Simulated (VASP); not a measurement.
Write the native input for VASP 6.6.1 that does the following.

* Task: single point
* Functional: PBE
* Potentials or basis: VASP PAW PBE potentials, release 64 (Ga_d, Cr_pv)
* Cutoff: 520 eV
* k mesh: 12 × 12 × 12
* Occupations: gaussian, width 0.1 eV
* Spin: no spin polarisation
* Dipole correction: no
* Further INCAR settings: ALGO = Fast; EDIFF = 1e-06; NBANDS = 34

The structure of CrGa3 lies in POSCAR:

```
CrGa3
1.0
    0.0000000000      3.2570989417      3.2570989417
    3.2570989417      0.0000000000      3.2570989417
    3.2570989417      3.2570989417      0.0000000000
Ga Cr
3 1
Direct
    0.2500000000      0.2500000000      0.2500000000
    0.7500000000      0.7500000000      0.7500000000
    0.5000000000      0.5000000000      0.5000000000
    0.0000000000      0.0000000000      0.0000000000
```

One way to write it, as run:

INCAR

```
SYSTEM = CrGa3
ALGO = Fast ; EDIFF = 1E-6
ENCUT = 520 ; GGA = PE
ISIF = 2 ; ISMEAR = 0
LASPH = .TRUE. ; LCHARG = .FALSE.
LREAL = .FALSE. ; LWAVE = .FALSE.
NBANDS = 34 ; NELM = 100
PREC = Accurate ; SIGMA = 0.1
```

KPOINTS

```
k-points
0
G
  12 12 12
  0 0 0
```

Potentials or basis: VASP PAW PBE potentials, release 64 (Ga_d, Cr_pv).

Launch:

```bash
$ cat potpaw_PBE.64/Ga_d/POTCAR potpaw_PBE.64/Cr_pv/POTCAR > POTCAR
$ mpirun -np 1 vasp_std > vasp.out
```

It gave:

```yaml
Pressure: -7.5 GPa
Band_gap_on_the_k_mesh: zero (an odd number of electrons rules out a gap without spin polarisation)
```

Caveat: the cell stands under tension; the run has no spin polarisation.

It took 4 min on 1 thread of Oxide Virtual Turin-like Processor, with other jobs on the host, peak memory 0.27 GiB.
